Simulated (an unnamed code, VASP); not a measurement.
**SiSeF2 in VASP and in the unnamed code**

Contents of INCAR:

```
SYSTEM = SiSeF2
ALGO = Normal
EDIFF = 1E-7
EDIFFG = -0.04
ENCUT = 600
GGA = PE
IBRION = 2
ISIF = 3
ISMEAR = 0
LASPH = .True.
LCHARG = .False.
LREAL = .False.
LWAVE = .False.
NELM = 80
NSW = 90
PREC = Accurate
SIGMA = 0.1
```

KPOINTS

```
k-points
0
Gamma
  4 4 4
  0 0 0
```

Contents of POSCAR:

```
SiSeF2
1.0
    2.9085937100     -3.1578874400      0.0000000000
    2.9085937100      3.1578874400      0.0000000000
    0.0000000000      0.0000000000      4.1065091200
Si Se F
1 1 2
Direct
    0.0000000000      0.0000000000      0.0000000000
    0.5000000000      0.5000000000      0.5000000000
    0.8461162200      0.1538837800      0.5000000000
    0.1538837800      0.8461162200      0.5000000000
```

Input for the unnamed code:

```yaml
crystal:
  lattice:
    - [2.90859371, -3.15788744, 0.0]
    - [2.90859371, 3.15788744, 0.0]
    - [0.0, 0.0, 4.10650912]
  atoms:
    - { symbol: Si, position: [0.0, 0.0, 0.0] }
    - { symbol: Se, position: [0.5, 0.5, 0.5] }
    - { symbol: F, position: [0.84611622, 0.15388378, 0.5] }
    - { symbol: F, position: [0.15388378, 0.84611622, 0.5] }
basis:
  ecutwfc: 420
kpoints:
  mp_grid: { grid: [4, 4, 4] }
hamiltonian:
  xc: pbe
scf:
  occupations: { method: gaussian, width: 0.1 }
  lower_state_search: "off"
output:
  forces: true
  stress: true
  eigenvalues: true
relax:
  adjacent_minimum: "off"
  f_tol: 0.04
  max_steps: 70
  cell: { stress_tol: 0.4 }
```

Alike in both runs: task relaxation of cell and atoms; functional PBE; k mesh 4 × 4 × 4; occupations gaussian, width 0.1 eV; no spin polarisation.

|  | VASP | unnamed code |
| --- | --- | --- |
| version | VASP 6.6.1 | unnamed code |
| potentials or method | VASP PAW PBE potentials, release 64 (Si, Se, F), cutoff 600 eV | scalar-relativistic, plane waves, PAW |
| valence electrons in the cell | 24 | 34 |

```tsv
	VASP	unnamed code	unnamed code less VASP
gap on the k mesh at the Fermi level, each at its own relaxed structure (eV)	none	none	-
relaxed volume (Å³/atom)	15.20	18.72	+3.519
relaxed length of the cell vector where the two differ most in proportion (Å)	4.989	5.911	+0.9218
```

A gap of «none» marks a metal or a gap that the smearing closes. One of these differences is far larger than is usual between the two programs; its cause wasn't traced. VASP's potentials hold 24 valence electrons a cell and the unnamed code's 34, so a difference there can come from the potentials and not from the codes.

The k mesh is coarse, so the values compare programs but aren't converged. Noted on VASP's run: the volume moved by over 15 %.

Cost of the runs:

|  | VASP | unnamed code |
| --- | --- | --- |
| wall time | not given | 113 s |
| run on | 1 core | 1 thread |
| processor | AMD EPYC 9R45 (Zen 5) | Intel Xeon at 2.7 GHz |
| launch command | `mpirun -np 1 vasp_std > vasp.out` | `dft run input.yaml --threads 1 --pin off --max-ram 2560MiB --backend cpu --events-out ev --progress --plain --runs-dir out` |

Each run was timed once on a shared host, so it is rough. The unnamed code's time covers its whole relaxation, of 36 steps. The unnamed code was a development build. These times show the scale of the cost.
